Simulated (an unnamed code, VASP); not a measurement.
Li2O: VASP beside the unnamed code

```xyz
3
Lattice="0.0000 2.2459 2.2459 2.2459 0.0000 2.2459 2.2459 2.2459 0.0000" Properties=species:S:1:pos:R:3 pbc="T T T"
Li    1.1230    1.1230    1.1230
Li    3.3689    3.3689    3.3689
O     0.0000    0.0000    0.0000
```

Alike in both runs: functional LDA; k mesh 10 × 10 × 10; occupations gaussian, width 0.02 eV; no spin polarisation.

The unnamed code relaxed the structure, and its values are those at the end. VASP's run is a single point on that final structure, the one shown.

```csv
,VASP,unnamed code
version,VASP 6.6.1,unnamed code
potentials or method,"VASP PAW LDA potentials, release 64 (Li_sv, O), cutoff 750 eV","scalar-relativistic, plane waves, PAW"
valence electrons in the cell,12,12
```

```csv
,VASP,unnamed code,unnamed code less VASP
gap on the k mesh at the Fermi level (eV),4.95,4.96,+0.013
least direct gap on the mesh (eV),5.89,5.89,-0.003
pressure (GPa),-0.2,0.0,+0.15
```

LDA's correlation is that of Perdew and Zunger in VASP and of Perdew and Wang (1992) in the unnamed code.

Time and hardware:

- unnamed code: 1.4 s of wall time on 2 threads of an Intel Xeon Platinum 8375C (Ice Lake), started by `dft run input.yaml --threads 2 --pin off --max-ram 5120MiB --backend cpu --events-out ev --progress --plain --runs-dir out`.

Each time is that of a single run on a host shared with other jobs, which can slow it. The unnamed code's time covers its whole relaxation, of 2 steps. The unnamed code was a development build.
